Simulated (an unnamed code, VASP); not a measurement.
**Two plane-wave programs on TiC**

Contents of POSCAR:

```
TiC
1.0
    0.0000000000      2.1641813820      2.1641813820
    2.1641813820      0.0000000000      2.1641813820
    2.1641813820      2.1641813820      0.0000000000
Ti C
1 1
Direct
    0.0000000000      0.0000000000      0.0000000000
    0.5000000000      0.5000000000      0.5000000000
```

The input INCAR.step1:

```
PREC     = Accurate       # precision mode
ENCUT    = 600            # plane-wave cutoff, eV
ISMEAR   = -1             # smearing method
SIGMA    = 0.15           # smearing width, eV
LREAL    = F              # projectors in reciprocal space
LASPH    = T              # aspherical terms in the spheres
NELM     = 60             # most SCF steps
GGA      = PE             # functional
ALGO     = Normal         # electronic algorithm
EDIFF    = 1E-4           # SCF threshold, eV
LWAVE    = T              # write WAVECAR
LCHARG   = F              # write CHGCAR
```

File INCAR.step2:

```
PREC     = Accurate       # precision mode
ENCUT    = 600            # plane-wave cutoff, eV
EDIFF    = 1E-7           # SCF threshold, eV
ISMEAR   = -1             # smearing method
SIGMA    = 0.15           # smearing width, eV
LREAL    = F              # projectors in reciprocal space
LASPH    = T              # aspherical terms in the spheres
NELM     = 60             # most SCF steps
ALGO     = Normal         # electronic algorithm
ISIF     = 3              # what is computed and relaxed
LWAVE    = F              # write WAVECAR
LCHARG   = F              # write CHGCAR
METAGGA  = R2SCAN         # meta-GGA
LMIXTAU  = T            
IBRION   = 2              # ionic algorithm
NSW      = 80             # ionic steps
EDIFFG   = -0.001         # ionic threshold
ISTART   = 1
```

KPOINTS

```
Automatic mesh
0
Gamma
  16 16 16
```

Input for the unnamed code:

```yaml
crystal:
  lattice:
    - [0.0, 2.164181382, 2.164181382]
    - [2.164181382, 0.0, 2.164181382]
    - [2.164181382, 2.164181382, 0.0]
  atoms:
    - { symbol: Ti, position: [0.0, 0.0, 0.0] }
    - { symbol: C, position: [0.5, 0.5, 0.5] }
basis:
  ecutwfc: 500
kpoints:
  mp_grid: { grid: [16, 16, 16] }
hamiltonian:
  xc: r2scan
  pseudopotentials: { kind: paw, paw: { folder: soft_1 } }
scf:
  occupations: { method: fermi_dirac, width: 0.15 }
output:
  forces: true
  stress: true
  eigenvalues: true
relax:
  adjacent_minimum: "off"
  f_tol: 0.001
  max_steps: 60
  cell: { stress_tol: 0.01 }
```

Alike in both runs: task relaxation of cell and atoms; functional r2SCAN; k mesh 16 × 16 × 16; occupations fermi-dirac, width 0.15 eV; no spin polarisation.

|  | VASP | unnamed code |
| --- | --- | --- |
| version | VASP 6.6.1 | unnamed code |
| potentials or method | VASP PAW PBE potentials, release 64 (Ti_sv, C) | scalar-relativistic, plane waves, PAW |
| plane-wave cutoff (eV) | 600 | 500 |
| valence electrons in the cell | 16 | 16 |

|  | VASP | unnamed code | unnamed code less VASP |
| --- | --- | --- | --- |
| gap on the k mesh at the Fermi level, each at its own relaxed structure (eV) | none | none | - |
| relaxed volume (Å³/atom) | 10.17 | 10.14 | -0.029 |
| relaxed length of the cell vector where the two differ most in proportion (Å) | 3.064 | 3.061 | -0.0029 |

VASP's potentials were made for PBE, not for r2SCAN. A gap of «none» marks a metal or a gap that the smearing closes.

Time and hardware:

|  | unnamed code | VASP |
| --- | --- | --- |
| wall time | 3.4 s | not given |
| run on | 4 threads | 1 core |
| processor | Arm Neoverse V2 | AMD EPYC 9R45 (Zen 5) |
| launch command | `dft run input.yaml --threads 4 --pin off --max-ram 10240MiB --backend cpu --events-out ev --progress --plain --runs-dir out` | `mpirun -np 1 vasp_std > vasp.out` |

Each time is that of a single run on a host shared with other jobs, which can slow it. The unnamed code's time covers its whole relaxation, of 3 steps. The unnamed code was a development build.
